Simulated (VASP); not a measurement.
# H3C2N in VASP: further runs, part 2 of 2

VASP 6.6.1. The steps go on from the part before.

### Step 3. Single point, PBE+D3(BJ)

The input, INCAR:

```
SYSTEM = H3C2N
PREC = Accurate ; ENCUT = 520
EDIFF = 1E-6 ; ISMEAR = -1
SIGMA = 0.05 ; LREAL = Auto
LASPH = .TRUE. ; NELM = 120
ALGO = Normal ; ISIF = 2
LWAVE = .FALSE. ; LCHARG = .FALSE.
GGA = PE ; IVDW = 12
NBANDS = 72 ; GGA_COMPAT = .FALSE.
```

The input, KPOINTS:

```
Automatic mesh
0
G
  1 1 1
  0 0 0
```

The input, POSCAR:

```
H3C2N
1.0
    8.0517480000      0.0000000000      0.0000000000
    0.0000000000      8.0517480000      0.0000000000
    0.0000000000      0.0000000000      8.0517480000
C N H
12 6 18
Direct
    0.8035522224      0.7597480696      0.3022076697
    0.6610365849      0.6535723671      0.2993511471
    0.1913497541      0.0972087055      0.9062255798
    0.2618065046      0.0011798680      1.0427921987
    0.6262863666      0.4074767367      0.9080015917
    0.7883132954      0.3862639516      0.9796630496
    0.0676499066      0.1489614429      0.4340672361
    0.1759121125      0.2692583027      0.5092558784
    0.5864937651      0.1333747653      0.3672991256
    0.5935232946      0.0695252758      0.5310648073
    0.2537834021      0.6583042589      0.8234112642
    0.1130437763      0.7196822355      0.7393177233
    0.5455833938      0.5637036827      0.2928059845
    0.3132860094     -0.0688173549      1.1572021380
    0.9196015573      0.3763282209      1.0425562251
    0.2800137312      0.3430559426      0.5725216437
    0.5958085126      0.0076380930      0.6671843182
    0.0059490188      0.7820165261      0.6683641863
    0.8582360004      0.7606919640      0.4292732460
    0.8994692829      0.7117833295      0.2151706685
    0.7656225704      0.8966003407      0.2809079469
    0.1882199989      0.2262490083      0.9530849699
    0.2652094924      0.0780700042      0.7867111589
    0.0598130990      0.0568199601      0.8799083131
    0.5343311788      0.4180334506      1.0103644575
    0.6204615445      0.5127209644      0.8188532478
    0.6058560203      0.2829944504      0.8529700631
    0.0491073491      0.1779861963      0.2996988977
    0.1240848571      0.0293476646      0.4353961401
   -0.0546465190      0.1571956797      0.4974571981
    0.5716398476      0.2754184557      0.3610768742
    0.7033379584      0.0949980054      0.3142547432
    0.4805043576      0.0779582272      0.2926942075
    0.2217655098      0.6112709936      0.9516939676
    0.3004440775      0.5471731107      0.7568542880
    0.3450058298      0.7611887506      0.8241812834
```

Potentials or basis: VASP PAW PBE potentials, release 64 (C, N, H).

Run with:

```
cat potpaw_PBE.64/C/POTCAR potpaw_PBE.64/N/POTCAR potpaw_PBE.64/H/POTCAR > POTCAR
mpirun -np 1 vasp_gam > vasp.out
```

OUTCAR:

```text
SYSTEM = H3C2N
   PREC = Accurate
   ENCUT = 520
   EDIFF = 1E-6
   ISMEAR = -1
   LREAL = Auto
   LASPH = .TRUE.
   NELM = 120
   ISIF = 2
   GGA = PE
   IVDW = 12
 IVDW          = 12

 ion  position               nearest neighbor table
   1  0.804  0.760  0.302-  20 1.11  19 1.11  21 1.16   2 1.43
   2  0.661  0.654  0.299-  13 1.18   1 1.43
   3  0.191  0.097  0.906-  22 1.11  24 1.13  23 1.14   4 1.46
   4  0.262  0.001  0.043-  14 1.16   3 1.46
   5  0.626  0.407  0.908-  27 1.11  25 1.11  26 1.11   6 1.44
   6  0.788  0.386  0.980-  15 1.17   5 1.44
   7  0.068  0.149  0.434-  29 1.06  30 1.11  28 1.12   8 1.44
   8  0.176  0.269  0.509-  16 1.15   7 1.44
   9  0.586  0.133  0.367-  32 1.08  33 1.14  31 1.15  10 1.42
  10  0.594  0.070  0.531-  17 1.20   9 1.42
  11  0.254  0.658  0.823-  36 1.11  35 1.11  34 1.13  12 1.41
  12  0.113  0.720  0.739-  18 1.15  11 1.41
  13  0.546  0.564  0.293-   2 1.18
  14  0.313  0.931  0.157-   4 1.16
  15  0.920  0.376  0.043-   6 1.17
  16  0.280  0.343  0.573-   8 1.15
  17  0.596  0.008  0.667-  10 1.20
[... 17 lines left out ...]
  35  0.300  0.547  0.757-  11 1.11
  36  0.345  0.761  0.824-  11 1.11

  LATTYP: Found a simple cubic cell.
 ALAT       =     8.0517480000

[... 232 lines left out ...]
  band No.  band energies     occupation
      1     -19.8771      2.00000
      2     -19.8368      2.00000
      3     -19.6630      2.00000
      4     -19.6158      2.00000
      5     -19.2545      2.00000
      6     -19.1825      2.00000
[... 52 lines left out ...]
     59       2.9156      0.00000
     60       2.9964      0.00000
 [bands above 60 left out]

------------------------ aborting loop because EDIFF is reached ----------------------------------------

 Edisp (eV)   -1.59624

 E8    (eV) :    -0.3793

  FORCE on cell =-STRESS in cart. coord.  units (eV):
  Direction    XX          YY          ZZ          XY          YZ          ZX
  --------------------------------------------------------------------------------------
  -------------------------------------------------------------------------------------
  Total       1.21129    -3.71978    -4.09092    -0.51912     1.51627     3.24655
  in kB       3.71782   -11.41714   -12.55628    -1.59332     4.65391     9.96466
  external pressure =       -6.75 kB  Pullay stress =        0.00 kB

 VOLUME and BASIS-vectors are now :
 -----------------------------------------------------------------------------
  energy-cutoff  :      520.00
  volume of cell :      522.00
      direct lattice vectors                 reciprocal lattice vectors
     8.051748000  0.000000000  0.000000000     0.124196634  0.000000000  0.000000000
     0.000000000  8.051748000  0.000000000     0.000000000  0.124196634  0.000000000
     0.000000000  0.000000000  8.051748000     0.000000000  0.000000000  0.124196634

 POSITION                                       TOTAL-FORCE (eV/Angst)
 -----------------------------------------------------------------------------------
      6.47000      6.11730      2.43330         0.389146      1.322502      0.447767
      5.32250      5.26240      2.41030        -1.513458     -1.134165     -0.198779
      1.54070      0.78270      7.29670        -0.088691     -0.518672     -0.525957
      2.10800      0.00950      0.34455        -0.752061      0.562484     -1.188921
      5.04270      3.28090      7.31100        -0.292483     -0.870156      0.160863
      6.34730      3.11010      7.88800         1.402904      0.745955      0.872700
[... 28 lines left out ...]
      2.41910      4.40570      6.09400         0.122278      0.360372     -0.110237
      2.77790      6.12890      6.63610         0.138938     -0.520124      0.263836
 -----------------------------------------------------------------------------------
    total drift:                                0.005248     -0.001439      0.009109

  FREE ENERGIE OF THE ION-ELECTRON SYSTEM (eV)
  ---------------------------------------------------
  free  energy   TOTEN  =      -222.0488891274 eV

  energy  without entropy=     -222.0488891274  energy(sigma->0) =     -222.04888913
```

Wall time 67 s (1 thread of Intel Xeon 8481C, shared host); peak memory 0.47 GiB.

What came out:

```yaml
Free_energy: -222.0489 eV
Pressure: -0.7 GPa
Largest_force: 4.787 eV/Å
Band_gap_on_the_k_mesh: 6.16 eV
Dispersion_energy_per_atom: -0.044 eV
```

Forces in eV/Å, atoms in the order of the input:
```
C    0.389  1.323  0.448
C   -1.513 -1.134 -0.199
C   -0.089 -0.519 -0.526
C   -0.752  0.562 -1.189
C   -0.292 -0.870  0.161
C    1.403  0.746  0.873
C   -1.269  1.388 -0.864
C   -0.799 -1.468 -0.952
C   -1.073  1.445 -0.963
C   -0.615 -1.792  4.396
C    0.766 -1.031  1.097
C    0.378 -0.316  0.382
N    1.143  0.792  0.074
N    0.422 -0.555  0.867
N   -0.779 -0.119 -0.426
N    1.451  1.466  1.070
N   -0.001  1.617 -3.272
N   -1.600  0.735 -1.010
H   -0.071 -0.113 -0.256
H   -0.336  0.437  0.107
H    0.521 -1.724 -0.256
H    0.003 -0.069 -0.610
H   -0.478  0.459  1.194
H    0.818  0.222  0.269
H    0.246  0.331 -0.301
H   -0.034 -0.534  0.262
H   -0.465  0.421 -0.592
H   -0.051  0.158  0.504
H    0.255 -1.098  0.417
H    0.345 -0.474 -0.208
H    0.282 -1.257  0.210
H    0.520  0.295 -0.814
H    0.775  0.162  0.636
H    0.238  0.675 -0.681
H    0.122  0.360 -0.110
H    0.139 -0.520  0.264
```

Caveat: the k points lie up to 0.78 Å⁻¹ apart.

### Step 4. Single point, PBE+D3(BJ)

The input, INCAR:

```
PREC = Accurate
ENCUT = 520
EDIFF = 1E-6
ISMEAR = -1
SIGMA = 0.05
LREAL = Auto
LASPH = True
NELM = 120
ALGO = Normal
ISIF = 2
LWAVE = False
LCHARG = True
GGA = PE
IVDW = 12
LELF = True
LVHAR = True
NBANDS = 72
GGA_COMPAT = False
```

The input, KPOINTS:

```
regular mesh
0
Gamma
  1 1 1
```

The input, POSCAR:

```
H3C2N
1.0
    8.0517480000      0.0000000000      0.0000000000
    0.0000000000      8.0517480000      0.0000000000
    0.0000000000      0.0000000000      8.0517480000
C N H
12 6 18
Direct
    0.7123670537      0.7043439512      0.2480579372
    0.5998449032      0.5706835336      0.2133822370
    0.2309933197      0.1080510716      0.9605616072
    0.3272332915      0.0255348280      1.0852177689
    0.6477972237      0.3793337794      0.8141337757
    0.8004224673      0.4146056235      0.9068714023
    0.1388518369      0.4137238274      0.3519360020
    0.2153321242      0.3572764572      0.5033937972
    0.6412520610      0.0693514005      0.5140126094
    0.5993605364     -0.0389356448      0.6567145420
    0.2180892894      0.6597946185      0.8575777583
    0.1429254865      0.6946441940      0.6976621722
    0.4871737168      0.4827398970      0.1814885414
    0.3748751203     -0.0345018249      1.2075762928
    0.9170182673      0.4610303253      0.9778125197
    0.2850685342      0.3204521552      0.6224362710
    0.5679760469     -0.1251777875      0.7721677330
    0.0521377470      0.7205267726      0.5888535011
    0.7490671591      0.7188004394      0.3817183548
    0.8247153289      0.6757663057      0.1740491630
    0.6627504984      0.8269508683      0.2154314815
    0.1190548934      0.1613811063      1.0194929101
    0.2844227117      0.2089732565      0.8834975958
    0.1821592032      0.0132890398      0.8677370429
    0.6055579484      0.4915330187      0.7500234732
    0.6537214031      0.2777285131      0.7253331823
    0.5647593541      0.3503090261      0.9182974927
    0.2156798747      0.3683175380      0.2464433810
    0.0107057499      0.3577111455      0.3521471362
    0.1402055802      0.5504022232      0.3430807820
    0.5842209667      0.1944546700      0.5276121409
    0.7767630085      0.0979911443      0.5123483745
    0.5924179445      0.0056136879      0.4112398947
    0.1227311138      0.6728104258      0.9557800368
    0.2388177077      0.5276121409      0.8622599714
    0.3303009483      0.7375913901      0.8784552125
```

Run with:

```
cat potpaw_PBE.64/C/POTCAR potpaw_PBE.64/N/POTCAR potpaw_PBE.64/H/POTCAR > POTCAR
mpirun -np 1 vasp_gam > vasp.out
```

It took 64 s on 1 thread of Intel Xeon 8481C, shared host; peak memory 0.47 GiB.

It converged, with:

- Free energy: -222.0044 eV
- Pressure: -0.4 GPa
- Largest force: 2.491 eV/Å
- Band gap on the k mesh: 6.09 eV
- Dispersion energy per atom: -0.045 eV

Forces on the atoms (eV/Å):
```
C    1.316  0.184  0.558
C   -2.238 -0.214 -0.004
C   -1.239 -0.336 -1.609
C   -0.389  0.529  0.338
C    0.392  0.255  1.105
C   -0.415  0.137 -1.313
C   -0.387 -0.742 -0.441
C   -0.296  0.915 -1.352
C    0.627  0.779  2.281
C   -0.112 -0.612  1.582
C    0.017  0.505  0.091
C   -0.426  0.037  1.166
N    1.421  0.421  0.240
N    0.632 -0.356  0.178
N    0.385 -0.200  0.518
N    0.855 -0.655  1.576
N    0.491  1.348 -1.932
N   -0.213  0.269 -0.950
H   -0.131 -0.584 -0.570
H    0.015  0.396  0.247
H   -0.309 -0.229 -0.464
H    0.161 -0.055  0.061
H    0.371 -0.463  0.431
H    0.450  0.682  0.651
H   -0.026  0.103  0.107
H    0.277 -0.089  0.261
H   -0.643 -0.123 -0.389
H   -0.451 -0.011  0.290
H    0.630  0.650 -0.449
H   -0.307 -0.258  0.258
H   -0.371 -0.647 -0.186
H   -0.372 -0.669 -0.243
H   -0.360 -0.357 -1.758
H    0.219  0.492 -0.259
H    0.747 -0.549 -0.061
H   -0.319 -0.553  0.042
```

Stress tensor (GPa, compression positive):
```
-0.13 -0.99  0.86
-0.99 -0.97  0.48
 0.86  0.48  0.01
```

Levels at points of the mesh, in eV from the valence-band top:
| k point | band 46 | band 47 | band 48 | band 49 | band 50 | band 51 |
| --- | --- | --- | --- | --- | --- | --- |
| (0.00, 0.00, 0.00) | -0.18 | -0.14 | 0.00 | 6.09 | 6.56 | 6.64 |

Caveat: the k points lie up to 0.78 Å⁻¹ apart; the atoms stand as in a frame of molecular dynamics.

### Step 5. Single point, PBE+D3(BJ)

The input, INCAR:

```
PREC = Accurate
ENCUT = 520
EDIFF = 1E-6
ISMEAR = -1
SIGMA = 0.05
LREAL = Auto
LASPH = T
NELM = 120
ALGO = Normal
ISIF = 2
LWAVE = F
LCHARG = F
GGA = PE
IVDW = 12
NBANDS = 72
GGA_COMPAT = F
```

The input, KPOINTS:

```
Automatic mesh
0
Gamma
  1 1 1
```

The input, POSCAR:

```
H3C2N
1.0
    8.0517480000      0.0000000000      0.0000000000
    0.0000000000      8.0517480000      0.0000000000
    0.0000000000      0.0000000000      8.0517480000
C N H
12 6 18
Direct
    0.7949578154      0.7330333736      0.2972149650
    0.6322602247      0.6507282642      0.3057472738
    0.1817245150      0.0834104594      0.8995189616
    0.2683019886      0.0043841412      1.0365575276
    0.6346944788      0.3956656368      0.9147454689
    0.8018879876      0.3930202485      0.9821469822
    0.0551060465      0.1831651959      0.4358308283
    0.1952246891      0.2641289817      0.5183594916
    0.6089609362      0.1279846314      0.3514143761
    0.5991990807      0.0472319799      0.5126712858
    0.2759400816      0.6563171128      0.7991432419
    0.1188810181      0.7293447336      0.7354924670
    0.5123111155      0.5682492795      0.3090757436
    0.3325613271     -0.0767783592      1.1380261777
    0.9389265536      0.3814823812      1.0220886198
    0.3053498445      0.3274941044      0.5918838990
    0.6005279847     -0.0048312491      0.6451021567
   -0.0110410808      0.7681437621      0.6841371588
    0.8344275057      0.7740679415      0.4210390092
    0.8890491853      0.6529017053      0.2442575202
    0.8051419394      0.8403268458      0.2172074933
    0.1737510911      0.2216040542      0.9085232176
    0.2611606821      0.0458533973      0.7905115759
    0.0622100940      0.0295960579      0.8785173108
    0.5444656241      0.3907350305      1.0225357276
    0.6235416210      0.5259727453      0.8682089901
    0.6215420552      0.3029031708      0.8132023009
    0.0389729038      0.2292669865      0.3116093549
    0.0825535027      0.0459279153      0.4273357785
   -0.0508709413      0.2037445782      0.5143106814
    0.5202845395      0.2306455691      0.3703046842
    0.7380384980      0.1636290654      0.3268607016
    0.5640514333      0.0553171808      0.2453504506
    0.2371162138      0.5677773323      0.8894217752
    0.3295557685      0.5897725562      0.6939983715
    0.3692365931      0.7461982168      0.8392214958
```

Run with:

```
cat potpaw_PBE.64/C/POTCAR potpaw_PBE.64/N/POTCAR potpaw_PBE.64/H/POTCAR > POTCAR
mpirun -np 1 vasp_gam > vasp.out
```

Wall time 66 s (1 thread of Intel Xeon 8481C, shared host); peak memory 0.47 GiB.

The run converged. Its results:

| Property | Result |
| --- | --- |
| Free energy | -222.0655 eV |
| Pressure | -0.2 GPa |
| Largest force | 2.595 eV/Å |
| Band gap on the k mesh | 6.31 eV |
| Dispersion energy per atom | -0.044 eV |

Forces on the atoms (eV/Å):
```
C   -0.313  0.037  0.508
C    0.246 -0.330 -0.370
C    1.834  0.463 -0.587
C   -0.598 -0.115  0.165
C   -0.132  1.163  0.734
C   -1.291 -0.556 -0.756
C    1.515 -1.085  0.553
C    1.162  0.696  0.669
C   -0.498 -0.011  0.453
C    0.407  0.517 -2.510
C   -0.809  0.968 -1.570
C    0.690 -0.453  0.234
N    0.598  0.519 -0.002
N    0.081  0.283  0.074
N    1.489  0.070  0.737
N   -1.360 -0.913 -1.037
N   -0.191 -0.949  2.363
N    0.191  0.143  0.007
H    0.017 -0.189  0.172
H    0.236 -0.777  0.072
H   -0.694  0.581 -0.407
H    0.090 -0.759  0.050
H   -0.509  0.599  0.322
H   -0.917 -0.304  0.087
H    0.421 -0.404 -0.955
H   -0.273 -0.574 -0.261
H   -0.272  0.303  0.542
H   -0.202  0.447 -0.664
H   -0.250  0.783  0.138
H   -0.813 -0.005  0.224
H    0.484  0.503 -0.537
H   -0.180  0.427  0.036
H   -0.116 -0.338  0.293
H    0.083 -0.628  1.052
H    0.106 -0.278 -0.169
H   -0.232  0.168  0.342
```

Stress tensor (GPa, compression positive):
```
-0.90 -0.53  0.35
-0.53 -0.13 -1.00
 0.35 -1.00  0.32
```

Levels at points of the mesh, in eV from the valence-band top:
```csv
k point,band 45,band 46,band 47,band 48,band 49,band 50,band 51,band 52
"(0.00, 0.00, 0.00)",-0.13,-0.11,-0.06,0.00,6.31,6.79,6.91,6.93
```

Caveat: the k points lie up to 0.78 Å⁻¹ apart.

### Step 6. Single point, PBE+D3(BJ)

The input, INCAR:

```
  ALGO = Normal
  EDIFF = 1E-6
  ENCUT = 520
  GGA = PE
  GGA_COMPAT = False
  ISIF = 2
  ISMEAR = -1
  IVDW = 12
  LASPH = True
  LCHARG = False
  LREAL = Auto
  LWAVE = False
  NBANDS = 72
  NELM = 120
  PREC = Accurate
  SIGMA = 0.05
```

The input, KPOINTS:

```
k-points
0
Gamma
  1 1 1
```

The input, POSCAR:

```
H3C2N
1.0
    8.0517480000      0.0000000000      0.0000000000
    0.0000000000      8.0517480000      0.0000000000
    0.0000000000      0.0000000000      8.0517480000
C N H
12 6 18
Direct
    0.7566058948      0.7140809673      0.2433508848
    0.6094204637      0.6282238341      0.2911169103
    0.1936722312      0.1175148552      0.9188191185
    0.2620673176      0.0266774370      1.0561681762
    0.6540691537      0.3663552312      0.8799331524
    0.8200331158      0.3965722723      0.9518305839
    0.0933213508      0.2760270192      0.4227156637
    0.2487534384      0.2945819964      0.5105226840
    0.6113951902      0.0923401974      0.3950819126
    0.5789798687      0.0249883628      0.5608471601
    0.2689602307      0.6489149934      0.8178348354
    0.1162480495      0.7027790736      0.7391438480
    0.4980160830      0.5404789122      0.3273450684
    0.3469432973     -0.0620983170      1.1320398999
    0.9528614159      0.4068930125      1.0067503355
    0.3686156099      0.3131618128      0.5890522157
    0.5485516934     -0.0249883628      0.6952030789
    0.0199956581      0.7541468014      0.6450276387
    0.8063963254      0.7882760365      0.3482349423
    0.8500141833      0.6116808425      0.2251684976
    0.7440123561      0.7712735173      0.1092930380
    0.2332412788      0.2441954219      0.9146957903
    0.2316018832      0.0482255530      0.8107307879
    0.0501381812      0.1206073513      0.9406404671
    0.5713666151      0.3465831270      0.9818985890
    0.6165617702      0.4474432136      0.7733227617
    0.6488156361      0.2413264797      0.8254480890
    0.1098395032      0.2657062789      0.2831931650
    0.0317198203      0.1565995359      0.4585588123
   -0.0060235368      0.3651877828      0.4502997362
    0.5655666322      0.2228832795      0.3880896421
    0.7489305428      0.0723321197      0.3596486129
    0.5438818999      0.0255472476      0.2989040392
    0.2626013631      0.6516348997      0.9592078639
    0.3000963269      0.5302202702      0.7633746113
    0.3703543628      0.7294813499      0.7719441791
```

Potentials or basis: VASP PAW PBE potentials, release 64 (C, N, H).

Run with:

```
cat potpaw_PBE.64/C/POTCAR potpaw_PBE.64/N/POTCAR potpaw_PBE.64/H/POTCAR > POTCAR
mpirun -np 1 vasp_gam > vasp.out
```

It took 56 s on 1 thread of Intel Xeon 8481C, shared host; peak memory 0.47 GiB.

The run converged. Its results:

```yaml
Free_energy: -221.5303 eV
Pressure: -1.0 GPa
Largest_force: 3.094 eV/Å
Band_gap_on_the_k_mesh: 6.02 eV
Dispersion_energy_per_atom: -0.044 eV
```

Forces in eV/Å, atoms in the order of the input:
```
C    1.213 -0.215 -1.613
C   -1.698 -1.340  0.413
C   -2.842 -0.418  1.148
C    0.973 -0.069 -0.570
C    1.161 -0.408 -0.776
C   -1.317 -0.385 -1.092
C   -0.733 -1.385 -1.120
C   -0.635  0.379  0.140
C    1.286 -0.039  0.025
C   -0.310 -0.363  0.734
C   -0.011  0.556  1.088
C    1.083  0.084 -0.138
N    0.948  0.971 -0.476
N   -0.033 -0.261  0.881
N    0.517  0.290  0.426
N   -0.112 -0.010  0.099
N    0.412  0.417 -1.388
N   -1.049  0.220 -0.251
H   -0.193  0.270 -0.641
H   -0.235  0.563  0.044
H    0.123 -0.232  2.146
H    0.360  0.760 -0.031
H   -0.103 -0.092 -0.750
H    1.735 -0.048 -0.790
H   -1.071  0.757  0.638
H    0.083  0.006  1.069
H    0.513 -0.206 -0.222
H    0.026  0.377  1.030
H    0.571  0.187 -0.020
H    0.527  0.566  0.060
H    0.643 -0.351  0.136
H   -1.354  0.639  0.553
H   -0.441 -0.425 -0.025
H    0.142 -0.229 -1.314
H    0.021 -0.821  0.267
H   -0.199  0.256  0.321
```

Stress tensor (GPa, compression positive):
```
-1.13 -0.31  0.48
-0.31  0.56  0.54
 0.48  0.54 -2.37
```

Levels at points of the mesh, in eV from the valence-band top:
```tsv
k point	band 46	band 47	band 48	band 49	band 50	band 51
(0.00, 0.00, 0.00)	-0.11	-0.02	0.00	6.02	6.50	6.59
```

Caveat: the k points lie up to 0.78 Å⁻¹ apart; the atoms stand as in a frame of molecular dynamics.

### Step 7. Summary

```tsv
cell	gap on the mesh (eV)	pressure (GPa)	largest force (eV/Å)
as given, atomic positions A	6.17	-0.5	3.01
as given, atomic positions B	6.16	-0.7	4.79
as given, atomic positions C	6.09	-0.4	2.49
as given, atomic positions D	6.31	-0.2	2.59
as given, atomic positions E	6.02	-1.0	3.09
```

Alike in all rows: task single point; level PBE+D3(BJ); potentials or basis VASP PAW PBE potentials, release 64 (C, N, H); no spin polarisation; k mesh 1 × 1 × 1; cutoff (eV) 520; smearing fermi-dirac 0.05 eV.

Caveats: all runs use coarse meshes; the atoms stand as in a frame of molecular dynamics (at least some runs).

Absolute energies hang on the potentials; compare differences alone.
